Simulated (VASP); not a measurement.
The system is MgCu2Br4.

```xyz
7
Lattice="-3.4830 3.4286 3.3521 3.5144 -3.4160 3.3712 3.4653 3.3983 -3.3394" Properties=species:S:1:pos:R:3 pbc="T T T"
Mg    0.0312   -0.0314   -0.0411
Cu   -0.0036    3.4901    1.7171
Cu    3.5031   -0.0155    1.7210
Br    1.7899    1.8598   -0.0211
Br    1.7148    1.7334    3.3548
Br    1.6521   -1.6972    3.4389
Br   -1.5921    1.7515    3.4272
```

| Property | Result |
| --- | --- |
| Program | VASP 6.6.1 |
| Task | relaxation of cell and atoms |
| Functional | PBEsol |
| Potentials or basis | VASP PAW PBE potentials, release 64 (Mg, Cu, Br) |
| Cutoff | 600 eV |
| k mesh | 4 × 4 × 4 |
| Occupations | fermi-dirac, width 0.05 eV |
| Spin | no spin polarisation |

At the start: pressure -0.1 GPa; volume 22.88 Å³/atom.

How do energy, volume and symmetry change on relaxing?

Over 40 steps the energy falls by 327.7 meV/atom and the volume is 25.23 Å³/atom (+10.3 %); space group P1 (No. 1, to 0.1 Å) before, I4/m (No. 87, to 0.1 Å).

The path:
```tsv
step	energy change (eV)	largest force (eV/Å)	pressure (GPa)	volume (Å³)
1	0.0000	0.6933	-0.06	160.18
2	-0.0854	0.7334	0.07	159.97
3	-0.1693	0.9988	0.71	159.43
4	-0.2156	1.0876	0.58	159.87
5	-0.3634	1.3221	0.22	161.18
6	-0.6573	1.6814	-0.25	163.79
7	-0.9774	2.3030	0.17	168.94
8	-1.0743	2.0943	0.08	169.70
9	-1.2409	1.5377	0.17	171.96
10	-1.2486	1.3900	0.32	172.64
11	-1.3337	1.2218	-0.04	172.74
12	-1.5299	0.8403	-0.97	173.00
13	-1.7044	0.8198	-2.14	173.39
14	-1.8217	0.7267	-1.17	168.95
15	-1.9270	0.6992	1.83	159.11
16	-2.0228	0.6759	1.79	159.12
17	-2.0900	0.6996	2.16	159.02
18	-2.1864	0.5693	-0.23	166.77
19	-2.1896	0.5709	-0.68	168.52
20	-2.2374	0.3610	-0.24	168.32
21	-2.2594	0.1654	0.41	168.06
22	-2.2697	0.1381	0.07	170.10
23	-2.2741	0.1416	-0.24	172.29
24	-2.2805	0.0633	0.14	171.98
25	-2.2810	0.0726	0.28	171.87
26	-2.2856	0.0861	0.06	173.57
27	-2.2866	0.1102	-0.10	174.81
28	-2.2904	0.0737	-0.03	175.29
29	-2.2916	0.0506	0.04	175.70
30	-2.2927	0.0485	-0.06	176.27
31	-2.2927	0.0497	-0.06	176.34
32	-2.2933	0.0319	0.04	176.06
33	-2.2934	0.0321	0.07	176.00
34	-2.2936	0.0249	-0.06	176.56
35	-2.2936	0.0213	-0.01	176.40
36	-2.2938	0.0142	-0.01	176.42
37	-2.2938	0.0154	0.01	176.43
38	-2.2939	0.0113	0.00	176.56
39	-2.2940	0.0104	-0.01	176.65
40	-2.2941	0.0088	0.01	176.62
```

Final structure:
```cif
data_structure
_symmetry_space_group_name_H-M 'P 1'
_symmetry_Int_Tables_number 1
_cell_length_a 6.1320
_cell_length_b 6.1426
_cell_length_c 6.1377
_cell_angle_alpha 106.574
_cell_angle_beta 106.585
_cell_angle_gamma 115.380
_cell_volume 176.62
loop_
_atom_site_label
_atom_site_type_symbol
_atom_site_fract_x
_atom_site_fract_y
_atom_site_fract_z
_atom_site_occupancy
Mg1 Mg 0.00765 0.00383 0.00687 1
Cu1 Cu 0.75925 0.25348 0.50768 1
Cu2 Cu 0.25580 0.75395 0.50608 1
Br1 Br 0.32081 0.16566 0.48117 1
Br2 Br 0.69426 0.84140 0.53228 1
Br3 Br 0.16974 0.69101 0.85586 1
Br4 Br 0.84558 0.31635 0.15775 1
```

Caveat: the PAW data sets were made with another functional, which shifts forces and pressure a little.

The PBEsol cell relaxation behind this (7 atoms in its input) took 67 min of wall time on one MPI rank of Intel Xeon 6975P-C (Granite Rapids). The command was `mpirun -np 1 vasp_std > vasp.out`. The host was shared with other jobs.
